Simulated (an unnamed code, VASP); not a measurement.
Two plane-wave programs on SiC

POSCAR

```
SiC
1.0
    2.9812190066      0.0538195177      0.0146175285
   -1.4440004337      2.7486276886     -0.0124363408
    0.0239957865     -0.0097194694      5.0084824695
Si C
2 2
Direct
    0.3202582564      0.6731085001      0.0124574543
    0.6821205518      0.2870789238      0.4809338542
    0.3444090141      0.6889355017      0.3912676391
    0.6532121778      0.3508770745      0.8853410524
```

Contents of INCAR.step1:

```
  PREC = Accurate
  ENCUT = 520
  ISMEAR = 0
  SIGMA = 0.05
  LREAL = F
  LASPH = T
  NELM = 100
  NBANDS = 16
  GGA = PE
  ALGO = Normal
  EDIFF = 1E-4
  LWAVE = T
  LCHARG = F
```

The input INCAR.step2:

```
  PREC = Accurate
  ENCUT = 520
  EDIFF = 1E-6
  ISMEAR = 0
  SIGMA = 0.05
  LREAL = F
  LASPH = T
  NELM = 100
  ALGO = Normal
  ISIF = 2
  LWAVE = F
  LCHARG = F
  METAGGA = R2SCAN
  LMIXTAU = T
  NBANDS = 16
  ISTART = 1
```

Contents of KPOINTS:

```
Automatic mesh
0
Gamma
  12 12 6
```

Input for the unnamed code:

```yaml
crystal:
  lattice:
    - [2.9812190066, 0.0538195177, 0.0146175285]
    - [-1.4440004337, 2.7486276886, -0.0124363408]
    - [0.0239957865, -0.0097194694, 5.0084824695]
  atoms:
    - { symbol: Si, position: [0.3202582564, 0.6731085001, 0.0124574543] }
    - { symbol: Si, position: [0.6821205518, 0.2870789238, 0.4809338542] }
    - { symbol: C, position: [0.3444090141, 0.6889355017, 0.3912676391] }
    - { symbol: C, position: [0.6532121778, 0.3508770745, 0.8853410524] }
basis:
  ecutwfc: 500
kpoints:
  mp_grid: { grid: [12, 12, 6] }
hamiltonian:
  xc: r2scan
scf:
  occupations: { method: gaussian, width: 0.05 }
output:
  forces: true
  stress: true
  eigenvalues: true
```

Change from the starting cell: all atoms moved at random (sigma 0.15 Å a component), cell strained at random (sigma 0.03).

Alike in both runs: task single point; functional r2SCAN; k mesh 12 × 12 × 6; occupations gaussian, width 0.05 eV; no spin polarisation.

|  | VASP | unnamed code |
| --- | --- | --- |
| version | VASP 6.6.1 | unnamed code |
| potentials or method | VASP PAW PBE potentials, release 64 (Si, C) | scalar-relativistic, plane waves, PAW |
| plane-wave cutoff (eV) | 520 | 500 |
| valence electrons in the cell | 16 | 16 |

```csv
,VASP,unnamed code,unnamed code less VASP
gap on the k mesh at the Fermi level (eV),1.21,1.21,-0.002
least direct gap on the mesh (eV),3.61,3.60,-0.005
pressure (GPa),2.0,2.2,+0.21
"traceless stress, the component that is largest in VASP (GPa)",11.80,11.72,-0.081
rms of the force components (eV/Å),2.224,2.228,+0.0045
```

VASP's potentials were made for PBE, not for r2SCAN. Atom by atom the forces differ by 0.006 eV/Å (rms over components).

Time and hardware:

- unnamed code: 18 s of wall time on 2 threads of a virtual AMD Turin (Zen 5), started by `dft run input.yaml --threads 2 --pin off --max-ram 5120MiB --backend cpu --events-out ev --progress --plain --runs-dir out`.

Each run was timed once on a host shared with other jobs, which can slow it. A time includes anything else that the run computed. The unnamed code was a development build.
